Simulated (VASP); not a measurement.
The system is FeO.

```
Fe O
1.0
     1.51882    0.87689    2.51958
    -1.51882    0.87689    2.51958
     0.00000   -1.75378    2.51958
Fe O
1 1
Direct
  0.00000 0.00000 0.00000
  0.50000 0.50000 0.50000
```

* Program: VASP 6.6.1
* Task: relaxation of cell and atoms
* Functional: PBEsol
* Potentials or basis: VASP PAW PBE potentials, release 64 (Fe, O)
* Cutoff: 600 eV
* k mesh: 12 × 12 × 12
* Occupations: gaussian, width 0.1 eV
* Spin: collinear spin, ferromagnetic start
* Starting moments: [3.79, 0.36] μB

At the start: pressure -9.4 GPa; volume 10.07 Å³/atom.

Problem. Where does the relaxation end?

Solution. Over 3 steps the energy falls by 15.2 meV/atom and the volume is 9.58 Å³/atom (-4.9 %); space group Fm-3m (No. 225, to 0.1 Å) before and after; moment 4.00 μB per cell.

Step by step:
```csv
step,energy change (eV),largest force (eV/Å),pressure (GPa),volume (Å³)
1,0.0000,0.0000,-9.39,20.13
2,-0.0131,0.0000,8.24,18.46
3,-0.0303,0.0000,0.00,19.15
```

Final structure:
```yaml
crystal:
  lattice:
    - [1.49486, 0.86306, 2.47441]
    - [-1.49486, 0.86306, 2.47441]
    - [0.00000, -1.72611, 2.47441]
  atoms:
    - { symbol: Fe, position: [0.00000, 0.00000, 0.00000] }
    - { symbol: O, position: [0.50000, 0.50000, 0.50000] }
```

Caveat: the PAW data sets were made with another functional, which shifts forces and pressure a little; a cell with one magnetic atom can't hold antiferromagnetic order, which such compounds often take.

Run time: the PBEsol cell relaxation behind this (2 atoms in its input) took 6.1 min of wall time on one MPI rank of Intel Xeon 8481C. Command: `mpirun -np 1 vasp_std > vasp.out`. The host was shared with other jobs.
